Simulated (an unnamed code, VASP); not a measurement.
MnO2: VASP beside the unnamed code

File INCAR:

```
  PREC = Accurate
  ENCUT = 700
  EDIFF = 1E-6
  ISMEAR = 0
  SIGMA = 0.02
  LREAL = F
  LASPH = T
  NELM = 200
  ALGO = Normal
  ISIF = 2
  LWAVE = F
  LCHARG = F
  LMAXMIX = 4
  LDAU = T
  LDAUTYPE = 2
  LDAUL = 2 -1
  LDAUU = 3.9 0
  LDAUJ = 0 0
  LDAUPRINT = 1
  GGA = PE
  NBANDS = 20
  GGA_COMPAT = F
```

Contents of KPOINTS:

```
Automatic mesh
0
Gamma
  12 12 12
```

File POSCAR:

```
MnO2
1.0
    1.5094582422      0.8714861224      4.8439403982
   -1.5094582422      0.8714861224      4.8439403982
    0.0000000000     -1.7429722449      4.8439403982
Mn O
1 2
Direct
    0.0000000000      0.0000000000      0.0000000000
    0.2643644900      0.2643644900      0.2643644900
    0.7356355100      0.7356355100      0.7356355100
```

Input for the unnamed code:

```yaml
crystal:
  lattice:
    - [1.5094582422, 0.8714861224, 4.8439403982]
    - [-1.5094582422, 0.8714861224, 4.8439403982]
    - [0.0, -1.7429722449, 4.8439403982]
  atoms:
    - { symbol: Mn, position: [0.0, 0.0, 0.0] }
    - { symbol: O, position: [0.26436449, 0.26436449, 0.26436449] }
    - { symbol: O, position: [0.73563551, 0.73563551, 0.73563551] }
basis:
  ecutwfc: 420
kpoints:
  mp_grid: { grid: [12, 12, 12] }
hamiltonian:
  xc: pbe
  hubbard: { sites: [{ species: Mn, l: d, u_eff: 3.9 }] }
scf:
  occupations: { method: gaussian, width: 0.02 }
output:
  forces: true
  stress: true
  eigenvalues: true
  write_density: true
  write_potential: true
  elf: true
  volumetric_format: npy
```

Alike in both runs: task single point; functional PBE; k mesh 12 × 12 × 12; occupations gaussian, width 0.02 eV; no spin polarisation; Hubbard terms Mn d U = 3.9 eV.

```csv
,VASP,unnamed code
version,VASP 6.6.1,unnamed code
potentials or method,"VASP PAW PBE potentials, release 64 (Mn_sv, O)","scalar-relativistic, plane waves, PAW"
plane-wave cutoff (eV),700,420
valence electrons in the cell,27,27
```

The unnamed code gave:

* gap on the k mesh at the Fermi level (eV): none
* pressure (GPa): -21.7
* traceless stress, the component that is largest in VASP (GPa): 6.50
* rms of the force components (eV/Å): 0.882

Task: What did VASP give for the same quantities?

Result: gap on the k mesh at the Fermi level (eV): none; pressure (GPa): -26.0; traceless stress, the component that is largest in VASP (GPa): 8.75; rms of the force components (eV/Å): 0.977.

The programs project onto different local orbitals, so the same U acts differently, and such runs can settle in different states. Atom by atom the forces differ by 0.094 eV/Å (rms over components). A gap of «none» marks a metal or a gap that the smearing closes. The unnamed code's warnings: filled band counts differ across k points.

Cost of the runs:

|  | VASP | unnamed code |
| --- | --- | --- |
| wall time | not given | 19 s |
| run on | 1 core | 1 thread |
| processor | Intel Xeon Platinum 8259CL (Skylake/Cascade Lake) | Arm Neoverse V1 |
| launch command | `mpirun -np 1 vasp_std > vasp.out` | `dft run input.yaml --threads 1 --pin off --max-ram 2560MiB --backend cpu --events-out ev --progress --plain --runs-dir out` |

Each time is that of a single run on a host shared with other jobs, which can slow it. A run may also have computed things that aren't shown. The unnamed code was a development build.
